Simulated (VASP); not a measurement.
A run of VASP 6.6.1 is set up as follows.

Contents of INCAR:

```
SYSTEM = GaSb
PREC = Accurate
ENCUT = 520
EDIFF = 1E-7
ISMEAR = 0
SIGMA = 0.15
LREAL = .False.
LASPH = .True.
NELM = 80
ALGO = Normal
ISIF = 2
LWAVE = .False.
LCHARG = .True.
GGA = PE
LELF = .True.
LVHAR = .True.
NBANDS = 16
```

Contents of KPOINTS:

```
Automatic mesh
0
Gamma
  24 24 24
  0 0 0
```

Contents of POSCAR:

```
GaSb
1.0
   -2.7657340177      2.7657340177      1.5810862690
    2.7657340177     -2.7657340177      1.5810862690
    2.7657340177      2.7657340177     -1.5810862690
Ga Sb
1 1
Direct
    0.2500000000      0.7500000000      0.5000000000
    0.0000000000      0.0000000000      0.0000000000
```

Potentials or basis: VASP PAW PBE potentials, release 64 (Ga_d, Sb).

Run with:

```sh
$ cat potpaw_PBE.64/Ga_d/POTCAR potpaw_PBE.64/Sb/POTCAR > POTCAR
$ mpirun -np 1 vasp_std > vasp.out
```

Question: Estimate the pressure.

Answer: 0.0 GPa.

Question: Estimate the band gap on the k mesh.

Answer: Zero (bands 9 and 10 overlap by 4.76 eV).

Stress tensor (GPa, compression positive):
```
 0.19  0.00  0.00
 0.00  0.19  0.00
 0.00  0.00 -0.30
```

Caveat: spin-orbit coupling is left out, which moves the levels of the heavy elements.

The PBE single point behind this (2 atoms in its input) needed 5.8 min on one MPI rank of AMD EPYC 9R45 (Zen 5). The host was shared with other jobs, which can slow a run.
